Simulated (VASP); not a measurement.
# Hf3C (Pm-3m) in VASP: further runs

Runs on Hf3C. Level: PBE. Tasks: single point, relaxation of cell and atoms.

Program: VASP 6.6.1. These are calculated values, not measurements. Logs are shortened: lines on timing, memory, paths and dates and some standing lists are left out, and cuts for length are marked.

## Step 1: The cell of the first run

Symmetry: Pm-3m, No. 221, cubic system. Conventional cell: a = 4.088 Å, b = 4.088 Å, c = 4.088 Å, α = 90.00°, β = 90.00°, γ = 90.00°. Within 3.8 Å of Hf (site symmetry 4/mmm) lie 8 Hf at 2.89 Å and 4 C at 2.89 Å. Within 3.8 Å of C (site symmetry m-3m) lie 12 Hf at 2.89 Å.

## Step 2: Single point, PBE

The input, INCAR:

```
PREC     = Accurate       # precision mode
ENCUT    = 520            # plane-wave cutoff, eV
EDIFF    = 1E-6           # SCF threshold, eV
ISMEAR   = 0              # smearing method
SIGMA    = 0.1            # smearing width, eV
LREAL    = False          # projectors in reciprocal space
LASPH    = True           # aspherical terms in the spheres
NELM     = 80             # most SCF steps
ALGO     = Fast           # electronic algorithm
ISIF     = 2              # what is computed and relaxed
LWAVE    = False          # write WAVECAR
LCHARG   = False          # write CHGCAR
GGA      = PE             # functional
NBANDS   = 25             # bands
```

The input, KPOINTS:

```
Automatic mesh
0
Gamma
  12 12 12
```

The input, POSCAR:

```
Hf3C
1.0
    4.0877464647      0.0000000000      0.0000000000
    0.0000000000      4.0877464647      0.0000000000
    0.0000000000      0.0000000000      4.0877464647
Hf C
3 1
Direct
    0.0000000000      0.5000000000      0.5000000000
    0.5000000000      0.0000000000      0.5000000000
    0.5000000000      0.5000000000      0.0000000000
    0.0000000000      0.0000000000      0.0000000000
```

Potentials or basis: VASP PAW PBE potentials, release 64 (Hf_pv, C).

Run with:

```sh
> cat potpaw_PBE.64/Hf_pv/POTCAR potpaw_PBE.64/C/POTCAR > POTCAR
> mpirun -np 1 vasp_std > vasp.out
```

OUTCAR:

```text
PREC = Accurate
   ENCUT = 520
   EDIFF = 1E-6
   ISMEAR = 0
   LREAL = False
   LASPH = True
   NELM = 80
   ISIF = 2
   GGA = PE

 ion  position               nearest neighbor table
   1  0.000  0.500  0.500-   2 2.89   3 2.89   4 2.89   3 2.89   4 2.89   2 2.89   4 2.89   4 2.89
                             2 2.89   3 2.89   3 2.89   2 2.89
   2  0.500  0.000  0.500-   1 2.89   3 2.89   4 2.89   3 2.89   4 2.89   1 2.89   3 2.89   3 2.89
                             1 2.89   4 2.89   4 2.89   1 2.89
   3  0.500  0.500  0.000-   1 2.89   2 2.89   4 2.89   1 2.89   2 2.89   2 2.89   4 2.89   2 2.89
                             1 2.89   4 2.89   1 2.89   4 2.89
   4  0.000  0.000  0.000-   1 2.89   2 2.89   3 2.89   1 2.89   2 2.89   1 2.89   3 2.89   1 2.89
                             2 2.89   3 2.89   2 2.89   3 2.89

  LATTYP: Found a simple cubic cell.
 ALAT       =     4.0877464647

  Lattice vectors:

 A1 = (   4.0877464647,   0.0000000000,   0.0000000000)
 A2 = (   0.0000000000,   4.0877464647,   0.0000000000)
 A3 = (   0.0000000000,   0.0000000000,   4.0877464647)

Analysis of symmetry for initial positions (statically):
=====================================================================
 Subroutine PRICEL returns:
 Original cell was already a primitive cell.

 Routine SETGRP: Setting up the symmetry group for a
 simple cubic supercell.

 Subroutine GETGRP returns: Found 48 space group operations
 (whereof 48 operations were pure point group operations)
 out of a pool of 48 trial point group operations.

The static configuration has the point symmetry O_h .

Analysis of symmetry for dynamics (positions and initial velocities):
=====================================================================
 Subroutine PRICEL returns:
 Original cell was already a primitive cell.

 Routine SETGRP: Setting up the symmetry group for a
 simple cubic supercell.

 Subroutine GETGRP returns: Found 48 space group operations
 (whereof 48 operations were pure point group operations)
 out of a pool of 48 trial point group operations.

The dynamic configuration has the point symmetry O_h .

 Subroutine INISYM returns: Found 48 space group operations
 (whereof 48 operations are pure point group operations),
 and found     1 'primitive' translations

----------------------------------------------------------------------------------------

                                     Primitive cell

  volume of cell :      68.3049

  direct lattice vectors                    reciprocal lattice vectors
     4.087746465  0.000000000  0.000000000     0.244633567  0.000000000  0.000000000
     0.000000000  4.087746465  0.000000000     0.000000000  0.244633567  0.000000000
     0.000000000  0.000000000  4.087746465     0.000000000  0.000000000  0.244633567

  length of vectors
     4.087746465  4.087746465  4.087746465     0.244633567  0.244633567  0.244633567

  position of ions in fractional coordinates (direct lattice)
     0.000000000  0.500000000  0.500000000
     0.500000000  0.000000000  0.500000000
     0.500000000  0.500000000  0.000000000
     0.000000000  0.000000000  0.000000000

  ion indices of the primitive-cell ions
   primitive index   ion index
                 1           1
                 2           2
                 3           3
                 4           4

----------------------------------------------------------------------------------------

 KPOINTS: Automatic mesh

Automatic generation of k-mesh.
 Grid dimensions read from file:
 generate k-points for:   12   12   12

 Generating k-lattice:

  Cartesian coordinates                     Fractional coordinates (reciprocal lattice)
     0.020386131  0.000000000  0.000000000     0.083333333  0.000000000  0.000000000
     0.000000000  0.020386131  0.000000000     0.000000000  0.083333333  0.000000000
     0.000000000  0.000000000  0.020386131     0.000000000  0.000000000  0.083333333

  Length of vectors
     0.020386131  0.020386131  0.020386131

  Shift w.r.t. Gamma in fractional coordinates (k-lattice)
     0.000000000  0.000000000  0.000000000

 Subroutine IBZKPT returns following result:
 ===========================================

 Found     84 irreducible k-points:

 Following reciprocal coordinates:
            Coordinates               Weight
  0.000000  0.000000  0.000000      1.000000
  0.083333  0.000000  0.000000      6.000000
  0.166667  0.000000  0.000000      6.000000
  0.250000  0.000000  0.000000      6.000000
  0.333333  0.000000  0.000000      6.000000
  0.416667  0.000000  0.000000      6.000000
[... 16 lines left out ...]
  0.333333  0.333333  0.000000     12.000000
  0.416667  0.333333  0.000000     24.000000
 [... further k-points ...]
   k-points           NKPTS =     84   k-points in BZ     NKDIM =     84   number of bands    NBANDS=     25
   number of dos      NEDOS =    301   number of ions     NIONS =      4
   total plane-waves  NPLWV =  27000
   dimension x,y,z NGX =    30 NGY =   30 NGZ =   30
   dimension x,y,z NGXF=    60 NGYF=   60 NGZF=   60
   ions per type =               3   1
   NGX,Y,Z   is equivalent  to a cutoff of  12.20, 12.20, 12.20 a.u.
   NGXF,Y,Z  is equivalent  to a cutoff of  24.40, 24.40, 24.40 a.u.
 SYSTEM =  unknown system
   PREC   = accura    normal or accurate (medium, high low for compatibility)
   ISTART =      0    job   : 0-new  1-cont  2-samecut
   ICHARG =      2    charge: 1-file 2-atom 10-const
   ISPIN  =      1    spin polarized calculation?
   LNONCOLLINEAR =      F non collinear calculations
   LSORBIT =      F    spin-orbit coupling
   LASPH  =      T    aspherical Exc in radial PAW
   ENCUT  =  520.0 eV  38.22 Ry    6.18 a.u.   7.60  7.60  7.60*2*pi/ulx,y,z
   NELM   =     80;   NELMIN=  2; NELMDL= -5     # of ELM steps
   EDIFF  = 0.1E-05   stopping-criterion for ELM
   LREAL  =      F    real-space projection
   EDIFFG = 0.1E-04   stopping-criterion for IOM
   NSW    =      0    number of steps for IOM
   IBRION =     -1    ionic relax: 0-MD 1-quasi-New 2-CG
   NFREE  =      0    steps in history (QN), initial steepest desc. (CG)
   ISIF   =      2    stress and relaxation
   ISYM   =      2    0-nonsym 1-usesym 2-fastsym
   POTIM  = 0.5000    time-step for ionic-motion
   TEBEG  =    0.0;   TEEND  =   0.0 temperature during run
   PSTRESS=    0.0 pullay stress
   NELECT =      34.0000    total number of electrons
   NUPDOWN=      -1.0000    fix difference up-down
   EMIN   =  10.00;   EMAX   =-10.00  energy-range for DOS
   EFERMI =   0.00;   METHOD = LEGACY
   ISMEAR =     0;   SIGMA  =   0.10  broadening in eV -4-tet -1-fermi 0-gaus
   EFERMI_NEDOS =   21; number of points for ismear=-14 and -15
   IALGO  =     68    algorithm
   IMIX   =      4    mixing-type and parameters
     AMIX     =   0.40;   BMIX     =  1.00
     AMIX_MAG =   1.60;   BMIX_MAG =  1.00
  volume/ion in A,a.u.               =      17.08       115.24
  Fermi-wavevector in a.u.,A,eV,Ry     =   1.297430  2.451787 22.903013  1.683324
  Thomas-Fermi vector in A             =   2.428823
   LORBIT       =      0    0 simple, 1 ext, 2 COOP (PROOUT), +10 PAW based schemes
   GGA     = PE    functional components
   LHFCALC =     F    Hartree Fock is set to
   AEXX    =    0.0000 exact exchange contribution
   IVDW    =     0    specifies the selected vdW correction
   LEPSILON=     F    determine dielectric tensor
   LRPA    =     F    only Hartree local field effects (RPA)
 non-spin polarized calculation
 RMM-DIIS sequential band-by-band and
 Gauss-broadening in eV      SIGMA  =   0.10
  energy-cutoff  :      520.00
  volume of cell :       68.30
 maximum number of plane-waves:      1856
   NGX = 15   NGY = 15   NGZ = 15

 number of electron      34.0000017 magnetization

 Free energy of the ion-electron system (eV)
  ---------------------------------------------------
  ext. energy  EPLUGINS =         0.00000000
  ---------------------------------------------------
  free energy    TOTEN  =       -35.65135103 eV

  energy without entropy =      -35.64004205  energy(sigma->0) =      -35.64569654

 E-fermi :   5.6913     XC(G=0): -11.7760

 val. band max:        5.6803508623   @ k =   0.4167   0.2500   0.0000
 cond. band min:       5.6979542721   @ k =   0.2500   0.1667   0.0000
 fundamental gap:      0.0176034098
 Fermi energy:         5.6912527063

 k-point     1 :       0.0000    0.0000    0.0000
  band No.  band energies     occupation
      1     -25.3249      2.00000
      2     -25.3249      2.00000
      3     -25.3249      2.00000
      4     -24.6323      2.00000
      5     -24.6323      2.00000
      6     -24.6323      2.00000
[... 17 lines left out ...]
     24      11.9286      0.00000
     25      11.9685      0.00000

 k-point     2 :       0.0833    0.0000    0.0000
  band No.  band energies     occupation
      1     -25.3133      2.00000
      2     -25.3133      2.00000
      3     -25.3085      2.00000
      4     -24.6365      2.00000
      5     -24.6365      2.00000
      6     -24.6345      2.00000
[... 17 lines left out ...]
     24      11.6795      0.00000
     25      11.9793      0.00000

 k-point     3 :       0.1667    0.0000    0.0000
  band No.  band energies     occupation
      1     -25.2800      2.00000
      2     -25.2800      2.00000
      3     -25.2602      2.00000
      4     -24.6497      2.00000
      5     -24.6497      2.00000
      6     -24.6405      2.00000
[... 17 lines left out ...]
     24      10.9439      0.00000
     25      11.5413      0.00000

 k-point     4 :       0.2500    0.0000    0.0000
  band No.  band energies     occupation
      1     -25.2291      2.00000
      2     -25.2291      2.00000
      3     -25.1825      2.00000
      4     -24.6730      2.00000
      5     -24.6730      2.00000
      6     -24.6487      2.00000
[... 17 lines left out ...]
     24      10.0977      0.00000
     25      10.4678      0.00000
[... 477 lines left out ...]
 k-point    22 :       0.5000    0.2500    0.0000
  band No.  band energies     occupation
      1     -25.1642      2.00000
      2     -25.1208      2.00000
      3     -24.9753      2.00000
      4     -24.7853      2.00000
      5     -24.7544      2.00000
      6     -24.7032      2.00000
[... 17 lines left out ...]
     24       9.5884      0.00000
     25       9.9908      0.00000

 k-point    23 :       0.3333    0.3333    0.0000
  band No.  band energies     occupation
      1     -25.2702      2.00000
      2     -25.0314      2.00000
      3     -24.9951      2.00000
      4     -24.8621      2.00000
      5     -24.7228      2.00000
      6     -24.6493      2.00000
[... 17 lines left out ...]
     24       9.6781      0.00000
     25      10.2246      0.00000

 k-point    24 :       0.4167    0.3333    0.0000
  band No.  band energies     occupation
      1     -25.2568      2.00000
      2     -25.0999      2.00000
      3     -24.9276      2.00000
      4     -24.8176      2.00000
      5     -24.7401      2.00000
      6     -24.7079      2.00000
[... 17 lines left out ...]
     24       9.3568      0.00000
     25      10.3176      0.00000

 [... further k-points ...]
[... 5 lines left out ...]
  --------------------------------------------------------------------------------------
  -------------------------------------------------------------------------------------
  Total       -0.2985431     -0.2985431     -0.2985431     -0.0000000     -0.0000000      0.0000000
  in kB       -7.0027036     -7.0027036     -7.0027036     -0.0000000     -0.0000000      0.0000000
  external PRESSURE =      -7.0027036 kB  Pullay stress =       0.0000000 kB

 VOLUME and BASIS-vectors are now :
 -----------------------------------------------------------------------------
  energy-cutoff  :      520.00
  volume of cell :       68.30
      direct lattice vectors                 reciprocal lattice vectors
     4.087746465  0.000000000  0.000000000     0.244633567  0.000000000  0.000000000
     0.000000000  4.087746465  0.000000000     0.000000000  0.244633567  0.000000000
     0.000000000  0.000000000  4.087746465     0.000000000  0.000000000  0.244633567

 POSITION                                       TOTAL-FORCE (eV/Angst)
 -----------------------------------------------------------------------------------
      0.00000      2.04387      2.04387         0.000000      0.000000      0.000000
      2.04387      0.00000      2.04387         0.000000      0.000000      0.000000
      2.04387      2.04387      0.00000         0.000000      0.000000      0.000000
      0.00000      0.00000      0.00000         0.000000      0.000000      0.000000
 -----------------------------------------------------------------------------------
    total drift:                                0.000000      0.000000     -0.000000

  FREE ENERGIE OF THE ION-ELECTRON SYSTEM (eV)
  ---------------------------------------------------
  free  energy   TOTEN  =       -35.6513510323 eV

  energy  without entropy=      -35.6400420524  energy(sigma->0) =      -35.64569654
```

It took 4 min on 1 thread of Oxide Virtual Turin-like, shared host; peak memory 0.21 GiB.

Results:

- Free energy: -35.6514 eV
- Pressure: -0.7 GPa
- Band gap on the k mesh: zero (bands 17 and 18 overlap by 2.37 eV)

Levels at points of the mesh, in eV from the Fermi level:
| k point | band 13 | band 14 | band 15 | band 16 | band 17 | band 18 | band 19 | band 20 | band 21 | band 22 |
| --- | --- | --- | --- | --- | --- | --- | --- | --- | --- | --- |
| (0.00, 0.00, 0.00) | -2.61 | -2.09 | -2.09 | -2.09 | -1.38 | -1.38 | -1.38 | -0.04 | 3.48 | 3.48 |
| (0.50, 0.00, 0.00) | -2.83 | -2.83 | -1.45 | -0.28 | 0.57 | 0.99 | 0.99 | 0.99 | 1.90 | 2.32 |
| (0.50, 0.50, 0.00) | -3.37 | -1.74 | -0.90 | -0.90 | -0.40 | 1.15 | 1.15 | 2.09 | 2.47 | 2.47 |
| (0.50, 0.50, 0.50) | -3.37 | -2.41 | -2.41 | -2.41 | 0.99 | 0.99 | 0.99 | 1.36 | 1.98 | 2.97 |

Caveat: spin-orbit coupling is left out, which moves the levels of the heavy elements.

## Step 3: Relaxation of cell and atoms, PBE

The input, INCAR:

```
SYSTEM = Hf3C
ALGO = Fast
EDIFF = 1E-7
EDIFFG = -0.01
ENCUT = 600
GGA = PE
IBRION = 2
ISIF = 3
ISMEAR = 0
LASPH = .TRUE.
LCHARG = .FALSE.
LREAL = .FALSE.
LWAVE = .FALSE.
NELM = 80
NSW = 100
PREC = Accurate
SIGMA = 0.1
```

The input, KPOINTS:

```
k-points
0
G
  12 12 12
  0 0 0
```

The input, POSCAR:

```
Hf3C
1.0
    4.0861004288      0.0000000000      0.0000000000
    0.0000000000      4.0861004288      0.0000000000
    0.0000000000      0.0000000000      4.0861004288
Hf C
3 1
Direct
    0.0000000000      0.5000000000      0.5000000000
    0.5000000000      0.0000000000      0.5000000000
    0.5000000000      0.5000000000      0.0000000000
    0.0000000000      0.0000000000      0.0000000000
```

Potentials or basis: VASP PAW PBE potentials, release 64 (Hf_pv, C).

Run with:

```sh
> cat potpaw_PBE.64/Hf_pv/POTCAR potpaw_PBE.64/C/POTCAR > POTCAR
> mpirun -np 1 vasp_std > vasp.out
```

It took 9.8 min on 1 thread of Oxide Virtual Turin-like, shared host; peak memory 0.27 GiB.

Results (log left out):

```yaml
Free_energy: -35.6532 eV
Relaxed_volume: 16.97 Å³/atom
Relaxed_cell: a = 4.079 Å, b = 4.079 Å, c = 4.079 Å, α = 90.00°, β = 90.00°, γ = 90.00°
Space_group_after_relaxing_to_0.1_Å: Pm-3m (No. 221)
Energy_gained_by_relaxing: 0.2 meV/atom
Ionic_steps: 3
Pressure_after_relaxing: 0.0 GPa
Band_gap_on_the_k_mesh: zero (bands 17 and 18 overlap by 2.38 eV)
```

Step by step:
```tsv
step	energy change (eV)	largest force (eV/Å)	pressure (GPa)	volume (Å³)
1	0.0000	0.0000	-0.59	68.22
2	-0.0002	0.0000	0.49	67.61
3	-0.0006	0.0000	-0.01	67.88
```

Final structure:
```cif
data_structure
_symmetry_space_group_name_H-M 'P 1'
_symmetry_Int_Tables_number 1
_cell_length_a 4.0793
_cell_length_b 4.0793
_cell_length_c 4.0793
_cell_angle_alpha 90.000
_cell_angle_beta 90.000
_cell_angle_gamma 90.000
_cell_volume 67.88
loop_
_atom_site_label
_atom_site_type_symbol
_atom_site_fract_x
_atom_site_fract_y
_atom_site_fract_z
_atom_site_occupancy
Hf1 Hf 0.00000 0.50000 0.50000 1
Hf2 Hf 0.50000 0.00000 0.50000 1
Hf3 Hf 0.50000 0.50000 0.00000 1
C1 C 0.00000 0.00000 0.00000 1
```

Levels at points of the mesh, in eV from the Fermi level:
```csv
k point,band 13,band 14,band 15,band 16,band 17,band 18,band 19,band 20,band 21
"(0.00, 0.00, 0.00)",-2.63,-2.12,-2.12,-2.12,-1.39,-1.39,-1.39,-0.01,3.49
"(0.50, 0.00, 0.00)",-2.86,-2.86,-1.47,-0.29,0.61,0.99,1.00,1.00,1.90
"(0.50, 0.50, 0.00)",-3.40,-1.73,-0.91,-0.91,-0.40,1.15,1.15,2.10,2.48
"(0.50, 0.50, 0.50)",-3.38,-2.42,-2.42,-2.42,0.99,0.99,0.99,1.38,2.02
```

Caveat: spin-orbit coupling is left out, which moves the levels of the heavy elements.
